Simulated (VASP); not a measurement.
# NbC2 (P6_3/mmc) in VASP: notebook, part 2 of 2

VASP 6.6.1. The steps go on from the part before.

### Step 3. Relaxation of cell and atoms, PBE

This run uses another cell than the first one, of 11.45 Å³/atom.

The input, INCAR:

```
ALGO = Normal
EDIFF = 1E-6
EDIFFG = -0.04
ENCUT = 600
GGA = PE
IBRION = 2
ISIF = 3
ISMEAR = 0
LASPH = True
LCHARG = False
LREAL = False
LWAVE = False
NELM = 60
NSW = 90
PREC = Accurate
SIGMA = 0.1
```

The input, KPOINTS:

```
k-points
0
Gamma
  6 6 2
```

The input, POSCAR:

```
NbC2
1.0
    2.7326104000      0.0000000000      0.0000000000
   -1.3663052000      2.3665100300      0.0000000000
    0.0000000000      0.0000000000     10.6269144000
Nb C
2 4
Direct
    0.3333333300      0.6666666700      0.2500000000
    0.6666666700      0.3333333300      0.7500000000
    0.3333333300      0.6666666700      0.6230000300
    0.6666666700      0.3333333300      0.1230000300
    0.3333333300      0.6666666700      0.8769999700
    0.6666666700      0.3333333300      0.3769999700
```

Potentials or basis: VASP PAW PBE potentials, release 64 (Nb_sv, C).

Started as:

```bash
cat potpaw_PBE.64/Nb_sv/POTCAR potpaw_PBE.64/C/POTCAR > POTCAR
mpirun -np 1 vasp_std > vasp.out
```

OUTCAR:

```text
EDIFF = 1E-6
   EDIFFG = -0.04
   ENCUT = 600
   GGA = PE
   IBRION = 2
   ISIF = 3
   ISMEAR = 0
   LASPH = True
   LREAL = False
   NELM = 60
   NSW = 90
   PREC = Accurate

 ion  position               nearest neighbor table
   1  0.333  0.667  0.250-   4 2.08   6 2.08   4 2.08   6 2.08   4 2.08   6 2.08
   2  0.667  0.333  0.750-   3 2.08   5 2.08   3 2.08   5 2.08   3 2.08   5 2.08
   3  0.333  0.667  0.623-   2 2.08   2 2.08   2 2.08
   4  0.667  0.333  0.123-   1 2.08   1 2.08   1 2.08
   5  0.333  0.667  0.877-   2 2.08   2 2.08   2 2.08
   6  0.667  0.333  0.377-   1 2.08   1 2.08   1 2.08

  LATTYP: Found a hexagonal cell.
 ALAT       =     2.7326104000
 C/A-ratio  =     3.8889240852

  Lattice vectors:

 A1 = (   2.7326104000,   0.0000000000,   0.0000000000)
 A2 = (  -1.3663052000,   2.3665100300,   0.0000000000)
 A3 = (   0.0000000000,   0.0000000000,  10.6269144000)

[... 691 lines left out ...]

[... ionic steps 4 to 21 ...]

--------------------------------------- Ionic step       22  -------------------------------------------

 number of electron      41.9999997 magnetization

------------------------ aborting loop because EDIFF is reached ----------------------------------------
[... 75 lines left out ...]
--------------------------------------- Ionic step       24  -------------------------------------------

 number of electron      41.9999997 magnetization

 Free energy of the ion-electron system (eV)
  ---------------------------------------------------
  ext. energy  EPLUGINS =         0.00000000
  ---------------------------------------------------
  free energy    TOTEN  =       -53.69359192 eV

  energy without entropy =      -53.67901745  energy(sigma->0) =      -53.68630469

 E-fermi :   8.7315     XC(G=0): -11.5726

 val. band max:        8.6978989134   @ k =   0.3333   0.0000   0.5000
 cond. band min:       8.8745995900   @ k =   0.1667   0.1667   0.5000
 fundamental gap:      0.1767006766
 Fermi energy:         8.7314650359

 k-point     1 :       0.0000    0.0000    0.0000
  band No.  band energies     occupation
      1     -46.8891      2.00000
      2     -46.8677      2.00000
      3     -23.0463      2.00000
      4     -23.0342      2.00000
      5     -23.0342      2.00000
      6     -22.9862      2.00000
[... 414 lines left out ...]
  FREE ENERGIE OF THE ION-ELECTRON SYSTEM (eV)
  ---------------------------------------------------
  free  energy   TOTEN  =       -53.6935919250 eV

  energy  without entropy=      -53.6790174526  energy(sigma->0) =      -53.68630469

 reached required accuracy - stopping structural energy minimisation
```

OSZICAR:

```text
N       E                     dE             d eps       ncg     rms          rms(c)
DAV:   1     0.497299094615E+03    0.49730E+03   -0.25489E+04   700   0.190E+03
DAV:   2    -0.498293687158E+01   -0.50228E+03   -0.49600E+03   890   0.669E+02
DAV:   3    -0.420815019423E+02   -0.37099E+02   -0.35946E+02  1247   0.142E+02
[... 278 lines left out ...]
DAV:   3    -0.536935884384E+02    0.90807E-05   -0.19485E-05  1265   0.350E-02    0.793E-03
DAV:   4    -0.536935893780E+02   -0.93961E-06   -0.10801E-05  1149   0.165E-02    0.483E-03
DAV:   5    -0.536935908002E+02   -0.14223E-05   -0.51297E-07   392   0.578E-03    0.260E-03
DAV:   6    -0.536935920248E+02   -0.12246E-05   -0.53180E-07   356   0.546E-03    0.823E-04
DAV:   7    -0.536935919250E+02    0.99878E-07   -0.29012E-07   356   0.537E-03
  24 F= -.53693592E+02 E0= -.53686305E+02  d E =-.964003E-03
```

Wall time 5.6 min (1 thread of Intel Xeon 6975P-C (Granite Rapids), shared host); peak memory 0.24 GiB.

Results:

```yaml
Free_energy: -53.6936 eV
Relaxed_volume: 11.82 Å³/atom
Relaxed_cell: a = 3.776 Å, b = 3.776 Å, c = 5.742 Å, α = 90.00°, β = 90.00°, γ = 120.00°
Space_group_after_relaxing_to_0.1_Å: P6_3/mmc (No. 194)
Energy_gained_by_relaxing: 1913.1 meV/atom
Ionic_steps: 24
Pressure_after_relaxing: -0.2 GPa
Largest_force_after_relaxing: 0.031 eV/Å
Band_gap_on_the_k_mesh: zero (bands 21 and 22 overlap by 1.91 eV)
```

Forces on the atoms (eV/Å):
```
Nb   0.000  0.000  0.000
Nb   0.000  0.000  0.000
C    0.000  0.000 -0.031
C    0.000  0.000 -0.031
C    0.000  0.000  0.031
C    0.000  0.000  0.031
```

Stress tensor (GPa, compression positive):
```
-0.49  0.00  0.00
 0.00 -0.49  0.00
 0.00  0.00  0.38
```

Step by step:
```csv
step,energy change (eV),largest force (eV/Å),pressure (GPa),volume (Å³)
1,0.0000,0.7307,45.67,68.72
2,-1.0175,3.7386,-27.89,105.43
3,-2.8876,2.5724,-9.37,86.53
4,-5.5821,2.3542,-10.47,87.34
5,-8.9723,8.4296,-1.23,79.89
6,-6.7583,2.9687,-17.10,86.38
7,-8.5394,2.3847,-19.56,83.94
8,-9.3172,0.7104,-17.11,82.12
9,-9.6526,1.1037,-13.83,81.06
10,-10.1984,7.6098,31.10,64.83
11,-10.4979,5.1566,9.90,70.01
12,-10.9043,3.4095,13.73,67.45
13,-11.0166,1.5407,21.44,64.74
14,-11.0231,1.8757,19.72,65.22
15,-11.2127,0.7854,11.90,66.77
16,-11.3190,0.7905,-0.18,69.63
17,-11.3208,0.6415,1.00,69.32
18,-11.3907,0.3439,0.21,69.89
19,-11.4672,0.5570,-1.11,71.37
20,-11.4675,0.4928,-1.06,71.27
21,-11.4762,0.1622,-1.11,71.20
22,-11.4779,0.0713,-1.14,71.16
23,-11.4789,0.0175,-0.32,70.95
24,-11.4789,0.0310,-0.20,70.91
```

Final structure:
```cif
data_structure
_symmetry_space_group_name_H-M 'P 1'
_symmetry_Int_Tables_number 1
_cell_length_a 3.7763
_cell_length_b 3.7763
_cell_length_c 5.7420
_cell_angle_alpha 90.000
_cell_angle_beta 90.000
_cell_angle_gamma 120.000
_cell_volume 70.91
loop_
_atom_site_label
_atom_site_type_symbol
_atom_site_fract_x
_atom_site_fract_y
_atom_site_fract_z
_atom_site_occupancy
Nb1 Nb 0.33333 0.66667 0.25000 1
Nb2 Nb 0.66667 0.33333 0.75000 1
C1 C 0.33333 0.66667 0.63274 1
C2 C 0.66667 0.33333 0.13274 1
C3 C 0.33333 0.66667 0.86726 1
C4 C 0.66667 0.33333 0.36726 1
```

Levels at points of the mesh, in eV from the Fermi level:
```csv
k point,band 18,band 19,band 20,band 21,band 22,band 23,band 24,band 25
"(0.00, 0.00, 0.00)",-3.15,-2.80,-2.80,0.79,0.99,0.99,3.30,3.30
"(0.50, 0.00, 0.00)",-3.94,-3.78,-1.10,-0.16,0.60,0.92,1.27,1.94
"(0.00, 0.00, 0.50)",-2.34,-0.79,-0.79,-0.79,-0.79,1.95,1.95,3.82
"(0.50, 0.00, 0.50)",-3.60,-1.18,-1.18,-0.06,-0.06,0.49,0.49,1.98
```

Caveat: the k points lie up to 0.55 Å⁻¹ apart in the final cell, too coarse for converged energies and pressures of a metal; a cell axis changed by over 15 % at a fixed basis, so the end point is rough.

### Step 4. Single point, PBE

The input, INCAR:

```
SYSTEM = NbC2
PREC = Accurate
ENCUT = 520
EDIFF = 1E-6
ISMEAR = 0
SIGMA = 0.2
LREAL = .FALSE.
LASPH = .TRUE.
NELM = 80
ALGO = Normal
ISIF = 2
LWAVE = .FALSE.
LCHARG = .FALSE.
GGA = PE
NBANDS = 54
```

The input, KPOINTS:

```
regular mesh
0
G
  6 6 2
  0 0 0
```

The input, POSCAR:

```
NbC2
1.0
    3.8273072297      0.0000000000      0.0000000000
   -1.9136536149      3.3145452890      0.0000000000
    0.0000000000      0.0000000000     11.4532174410
Nb C
4 8
Direct
    0.3333333333      0.6666666667      0.1250000000
    0.3333333333      0.6666666667      0.6250000000
    0.6666666667      0.3333333333      0.3750000000
    0.6666666667      0.3333333333      0.8750000000
    0.3333333333      0.6666666667      0.3165101345
    0.3333333333      0.6666666667      0.8165101345
    0.6666666667      0.3333333333      0.0665101345
    0.6666666667      0.3333333333      0.5665101345
    0.3333333333      0.6666666667      0.4334898655
    0.3333333333      0.6666666667      0.9334898655
    0.6666666667      0.3333333333      0.1834898655
    0.6666666667      0.3333333333      0.6834898655
```

Started as:

```bash
cat potpaw_PBE.64/Nb_sv/POTCAR potpaw_PBE.64/C/POTCAR > POTCAR
mpirun -np 1 vasp_std > vasp.out
```

Run time: 97 s. Hardware: 1 thread of Intel Xeon 6975P-C (Granite Rapids), shared host; peak memory 0.28 GiB.

Results (log left out):

```yaml
Free_energy: -107.7005 eV
Pressure: 0.1 GPa
Largest_force: 0.129 eV/Å
Band_gap_on_the_k_mesh: zero (bands 42 and 43 overlap by 1.04 eV)
```

Forces in eV/Å, atoms in the order of the input:
```
Nb   0.000  0.000  0.000
Nb   0.000  0.000  0.000
Nb   0.000  0.000  0.000
Nb   0.000  0.000  0.000
C    0.000  0.000 -0.129
C    0.000  0.000 -0.129
C    0.000  0.000 -0.129
C    0.000  0.000 -0.129
C    0.000  0.000  0.129
C    0.000  0.000  0.129
C    0.000  0.000  0.129
C    0.000  0.000  0.129
```

Stress tensor (GPa, compression positive):
```
 0.65  0.00  0.00
 0.00  0.65  0.00
 0.00  0.00 -1.13
```

Levels at points of the mesh, in eV from the Fermi level:
```csv
k point,band 40,band 41,band 42,band 43,band 44,band 45
"(0.00, 0.00, 0.00)",-0.94,-0.94,-0.94,0.44,0.75,0.75
"(0.50, 0.00, 0.00)",-1.31,-0.44,-0.32,-0.32,0.28,0.28
"(0.00, 0.00, 0.50)",-2.36,0.46,0.46,0.46,0.46,0.68
"(0.50, 0.00, 0.50)",-0.82,-0.39,-0.39,0.05,0.05,0.29
```

### Step 5. Relaxation of cell and atoms, PBE

This run uses another cell than the first one, of 11.99 Å³/atom.

The input, INCAR:

```
  PREC = Accurate
  ENCUT = 600
  EDIFF = 1E-6
  ISMEAR = 0
  SIGMA = 0.1
  LREAL = False
  LASPH = True
  NELM = 60
  ALGO = Normal
  ISIF = 3
  LWAVE = False
  LCHARG = False
  GGA = PE
  IBRION = 2
  NSW = 90
  EDIFFG = -0.04
```

The input, KPOINTS:

```
Automatic mesh
0
Gamma
  6 6 4
```

The input, POSCAR:

```
NbC2
1.0
    3.8035315789      0.0000000000      0.0000000000
   -1.9017657894      3.2939549714      0.0000000000
    0.0000000000      0.0000000000      5.7413489263
Nb C
2 4
Direct
    0.3333333333      0.6666666667      0.2500000000
    0.6666666667      0.3333333333      0.7500000000
    0.3333333333      0.6666666667      0.6330000044
    0.6666666667      0.3333333333      0.1330000044
    0.3333333333      0.6666666667      0.8669999956
    0.6666666667      0.3333333333      0.3669999956
```

Started as:

```bash
cat potpaw_PBE.64/Nb_sv/POTCAR potpaw_PBE.64/C/POTCAR > POTCAR
mpirun -np 1 vasp_std > vasp.out
```

It took 1.8 min on 1 thread of Intel Xeon 6975P-C (Granite Rapids), shared host; peak memory 0.22 GiB.

The run converged. Its results:

| Quantity | Value |
| --- | --- |
| Free energy | -53.8288 eV |
| Relaxed volume | 12.14 Å³/atom |
| Relaxed cell | a = 3.844 Å, b = 3.844 Å, c = 5.690 Å, α = 90.00°, β = 90.00°, γ = 120.00° |
| Space group after relaxing (to 0.1 Å) | P6_3/mmc (No. 194) |
| Energy gained by relaxing | 2.7 meV/atom |
| Ionic steps | 5 |
| Pressure after relaxing | 0.2 GPa |
| Largest force after relaxing | 0.032 eV/Å |
| Band gap on the k mesh | zero (bands 21 and 22 overlap by 1.83 eV) |

Forces on the atoms (eV/Å):
```
Nb   0.000  0.000  0.000
Nb   0.000  0.000  0.000
C    0.000  0.000  0.032
C    0.000  0.000  0.032
C    0.000  0.000 -0.032
C    0.000  0.000 -0.032
```

Stress tensor (GPa, compression positive):
```
0.17 0.00 0.00
0.00 0.17 0.00
0.00 0.00 0.30
```

Step by step:
| step | energy change (eV) | largest force (eV/Å) | pressure (GPa) | volume (Å³) |
| --- | --- | --- | --- | --- |
| 1 | 0.0000 | 0.0330 | 0.80 | 71.93 |
| 2 | -0.0148 | 0.2094 | 1.03 | 72.55 |
| 3 | -0.0148 | 0.2211 | 1.05 | 72.58 |
| 4 | 0.0095 | 0.9982 | -2.95 | 73.80 |
| 5 | -0.0164 | 0.0323 | 0.21 | 72.82 |

Final structure:
```cif
data_structure
_symmetry_space_group_name_H-M 'P 1'
_symmetry_Int_Tables_number 1
_cell_length_a 3.8442
_cell_length_b 3.8442
_cell_length_c 5.6902
_cell_angle_alpha 90.000
_cell_angle_beta 90.000
_cell_angle_gamma 120.000
_cell_volume 72.82
loop_
_atom_site_label
_atom_site_type_symbol
_atom_site_fract_x
_atom_site_fract_y
_atom_site_fract_z
_atom_site_occupancy
Nb1 Nb 0.33333 0.66667 0.25000 1
Nb2 Nb 0.66667 0.33333 0.75000 1
C1 C 0.33333 0.66667 0.63230 1
C2 C 0.66667 0.33333 0.13230 1
C3 C 0.33333 0.66667 0.86770 1
C4 C 0.66667 0.33333 0.36770 1
```

Levels at points of the mesh, in eV from the Fermi level:
| k point | band 19 | band 20 | band 21 | band 22 | band 23 | band 24 |
| --- | --- | --- | --- | --- | --- | --- |
| (0.00, 0.00, 0.00) | -3.08 | -3.08 | 0.33 | 0.68 | 0.68 | 3.12 |
| (0.50, 0.00, 0.00) | -4.02 | -1.45 | -0.52 | 0.31 | 0.82 | 0.87 |
| (0.00, 0.00, 0.50) | -0.98 | -0.98 | -0.98 | -0.98 | 1.58 | 1.58 |
| (0.50, 0.00, 0.50) | -1.32 | -1.32 | -0.38 | -0.38 | 0.23 | 0.23 |

### Step 6. Single point, PBE

This run uses another cell than the first one, of 12.11 Å³/atom.

The input, INCAR:

```
PREC = Accurate ; ENCUT = 520
EDIFF = 1E-7 ; ISMEAR = 0
SIGMA = 0.1 ; LREAL = F
LASPH = T ; NELM = 100
ALGO = Normal ; ISIF = 2
LWAVE = F ; LCHARG = F
GGA = PE ; NBANDS = 30
```

The input, KPOINTS:

```
regular mesh
0
Gamma
  12 12 8
```

The input, POSCAR:

```
NbC2
1.0
    3.8273072297      0.0000000000      0.0000000000
   -1.9136536149      3.3145452890      0.0000000000
    0.0000000000      0.0000000000      5.7266087205
Nb C
2 4
Direct
    0.3333333333      0.6666666667      0.2500000000
    0.6666666667      0.3333333333      0.7500000000
    0.3333333333      0.6666666667      0.6330202690
    0.6666666667      0.3333333333      0.1330202690
    0.3333333333      0.6666666667      0.8669797310
    0.6666666667      0.3333333333      0.3669797310
```

Potentials or basis: VASP PAW PBE potentials, release 64 (Nb_sv, C).

Started as:

```bash
cat potpaw_PBE.64/Nb_sv/POTCAR potpaw_PBE.64/C/POTCAR > POTCAR
mpirun -np 1 vasp_std > vasp.out
```

It took 2 min on 1 thread of Intel Xeon 6975P-C (Granite Rapids), shared host; peak memory 0.3 GiB.

The run converged. Its results:

- Free energy: -53.8255 eV
- Pressure: -0.1 GPa
- Largest force: 0.099 eV/Å
- Band gap on the k mesh: zero (bands 21 and 22 overlap by 1.86 eV)

Forces on the atoms (eV/Å):
```
Nb   0.000  0.000  0.000
Nb   0.000  0.000  0.000
C    0.000  0.000 -0.099
C    0.000  0.000 -0.099
C    0.000  0.000  0.099
C    0.000  0.000  0.099
```

Stress tensor (GPa, compression positive):
```
-0.14  0.00  0.00
 0.00 -0.14  0.00
 0.00  0.00  0.07
```

Levels at points of the mesh, in eV from the Fermi level:
```
           k point  band 19  band 20  band 21  band 22  band 23  band 24
(0.00, 0.00, 0.00)    -2.96    -2.96     0.45     0.76     0.76     3.15
(0.50, 0.00, 0.00)    -3.91    -1.34    -0.43     0.37     0.81     0.97
(0.00, 0.00, 0.50)    -0.93    -0.93    -0.93    -0.93     1.66     1.66
(0.50, 0.00, 0.50)    -1.30    -1.30    -0.31    -0.31     0.29     0.29
```

### Step 7. Single point, PBE, collinear spin

The input, INCAR:

```
SYSTEM = NbC2
ALGO = Normal
EDIFF = 1E-7
ENCUT = 520
GGA = PE
ISIF = 2
ISMEAR = 0
ISPIN = 2
LASPH = .True.
LCHARG = .False.
LMAXMIX = 4
LORBIT = 11
LREAL = .False.
LWAVE = .False.
MAGMOM = 1 1 0 0 0 0
NBANDS = 34
NELM = 150
PREC = Accurate
SIGMA = 0.1
```

The input, KPOINTS:

```
k-points
0
Gamma
  6 6 4
  0 0 0
```

The input, POSCAR:

```
NbC2
1.0
    3.8483740822      0.0000000000      0.0000000000
   -1.9241870411      3.3327897184      0.0000000000
    0.0000000000      0.0000000000      5.6973539127
Nb C
2 4
Direct
    0.3333333333      0.6666666667      0.2500000000
    0.6666666667      0.3333333333      0.7500000000
    0.3333333333      0.6666666667      0.6326442862
    0.6666666667      0.3333333333      0.1326442862
    0.3333333333      0.6666666667      0.8673557138
    0.6666666667      0.3333333333      0.3673557138
```

Started as:

```bash
cat potpaw_PBE.64/Nb_sv/POTCAR potpaw_PBE.64/C/POTCAR > POTCAR
mpirun -np 1 vasp_std > vasp.out
```

Wall time 70 s (1 thread of Intel Xeon 6975P-C (Granite Rapids), shared host); peak memory 0.26 GiB.

It converged, with:

* Free energy: -53.8243 eV
* Pressure: -0.1 GPa
* Largest force: 0.111 eV/Å
* Band gap on the k mesh: zero (filled and empty bands overlap)
* Net moment: 0.00 μB per cell
* Valence electrons inside the program's atomic spheres: Nb 10.57; C 2.52

Forces in eV/Å, atoms in the order of the input:
```
Nb   0.000  0.000  0.000
Nb   0.000  0.000  0.000
C    0.000  0.000 -0.111
C    0.000  0.000 -0.111
C    0.000  0.000  0.111
C    0.000  0.000  0.111
```

Stress tensor (GPa, compression positive):
```
-0.17  0.00  0.00
 0.00 -0.17  0.00
 0.00  0.00 -0.02
```

Levels at points of the mesh, in eV from the Fermi level:
Spin up:
```csv
k point,band 18,band 19,band 20,band 21,band 22,band 23,band 24,band 25
"(0.00, 0.00, 0.00)",-3.69,-3.06,-3.06,0.32,0.68,0.68,3.14,3.14
"(0.50, 0.00, 0.00)",-4.26,-3.99,-1.44,-0.53,0.30,0.82,0.87,1.73
"(0.00, 0.00, 0.50)",-2.71,-0.97,-0.97,-0.97,-0.97,1.58,1.58,3.40
"(0.50, 0.00, 0.50)",-3.81,-1.31,-1.31,-0.39,-0.39,0.24,0.24,1.58
```
Spin down:
```
           k point  band 19  band 20  band 21  band 22  band 23  band 24
(0.00, 0.00, 0.00)    -3.06    -3.06     0.32     0.68     0.68     3.14
(0.50, 0.00, 0.00)    -3.99    -1.44    -0.53     0.30     0.82     0.87
(0.00, 0.00, 0.50)    -0.97    -0.97    -0.97    -0.97     1.58     1.58
(0.50, 0.00, 0.50)    -1.31    -1.31    -0.39    -0.39     0.24     0.24
```

### Step 8. The runs side by side

| task | spin | cell | k mesh | cutoff (eV) | smearing | gap on the mesh (eV) | pressure (GPa) | relaxed volume (Å³/atom) | largest force (eV/Å) |
| --- | --- | --- | --- | --- | --- | --- | --- | --- | --- |
| single point | off | a = 3.848, b = 3.848, c = 5.697 Å, angles 90.0, 90.0, 120.0°, 6 atoms, atomic positions A | 6 × 6 × 4 | 520 | gaussian 0.1 eV | none | -0.1 | - | 0.11 |
| relaxation of cell and atoms | off | relaxed from a = 2.733, b = 2.733, c = 10.627 Å, angles 90.0, 90.0, 120.0°, 6 atoms, atomic positions B | 6 × 6 × 2 | 600 | gaussian 0.1 eV | none | -0.2 | 11.82 | 0.03 |
| single point | off | a = 3.827, b = 3.827, c = 11.453 Å, angles 90.0, 90.0, 120.0°, 12 atoms, atomic positions C | 6 × 6 × 2 | 520 | gaussian 0.2 eV | none | 0.1 | - | 0.13 |
| relaxation of cell and atoms | off | relaxed from a = 3.804, b = 3.804, c = 5.741 Å, angles 90.0, 90.0, 120.0°, 6 atoms, atomic positions D | 6 × 6 × 4 | 600 | gaussian 0.1 eV | none | 0.2 | 12.14 | 0.03 |
| single point | off | a = 3.827, b = 3.827, c = 5.727 Å, angles 90.0, 90.0, 120.0°, 6 atoms, atomic positions D | 12 × 12 × 8 | 520 | gaussian 0.1 eV | none | -0.1 | - | 0.10 |
| single point | collinear | a = 3.848, b = 3.848, c = 5.697 Å, angles 90.0, 90.0, 120.0°, 6 atoms, atomic positions A | 6 × 6 × 4 | 520 | gaussian 0.1 eV | none | -0.1 | - | 0.11 |

Alike in all rows: level PBE; potentials or basis VASP PAW PBE potentials, release 64 (Nb_sv, C).

Caveats: some runs use coarse meshes; a cell axis changed by over 15 % at a fixed basis, so the end point is rough (at least some runs).

Absolute energies hang on the potentials; compare differences alone.

The gap in the log of VASP goes by the Fermi energy; the results here count the filled bands.